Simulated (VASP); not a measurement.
The system is TePt2.

```
Te Pt
1.0
     0.00000    3.19598    3.19598
     3.19598    0.00000    3.19598
     3.19598    3.19598    0.00000
Te Pt
1 2
Direct
  0.50000 0.50000 0.50000
  0.75000 0.75000 0.75000
  0.25000 0.25000 0.25000
```

The cell was generated, and may not be a known phase.

```yaml
Program: VASP 6.6.1
Task: relaxation of cell and atoms
Functional: PBE
Potentials_or_basis: VASP PAW PBE potentials, release 64 (Te, Pt)
Cutoff: 500 eV
k_mesh: 5 × 5 × 5
Occupations: gaussian, width 0.2 eV
Spin: no spin polarisation
```

At the start: pressure -5.0 GPa; volume 21.76 Å³/atom.

Problem. How do energy, volume and symmetry change on relaxing?

Solution. Over 3 steps the energy falls by 15.6 meV/atom and the volume is 20.83 Å³/atom (-4.3 %); space group Fm-3m (No. 225, to 0.1 Å) before and after.

Step by step:
```csv
step,energy change (eV),largest force (eV/Å),pressure (GPa),volume (Å³)
1,0.0000,0.0000,-5.02,65.29
2,0.0363,0.0000,8.31,59.05
3,-0.0467,0.0000,-0.06,62.49
```

Final structure:
```
Te Pt
1.0
     0.00000    3.14956    3.14956
     3.14956    0.00000    3.14956
     3.14956    3.14956    0.00000
Te Pt
1 2
Cartesian
  3.1496 3.1496 3.1496
  4.7243 4.7243 4.7243
  1.5748 1.5748 1.5748
```

Cost: the PBE cell relaxation behind this (3 atoms in its input) needed 45 s of wall time on one MPI rank of Intel Xeon 8481C. The command was `mpirun -np 1 vasp_std > vasp.out`. The host was shared with other jobs.
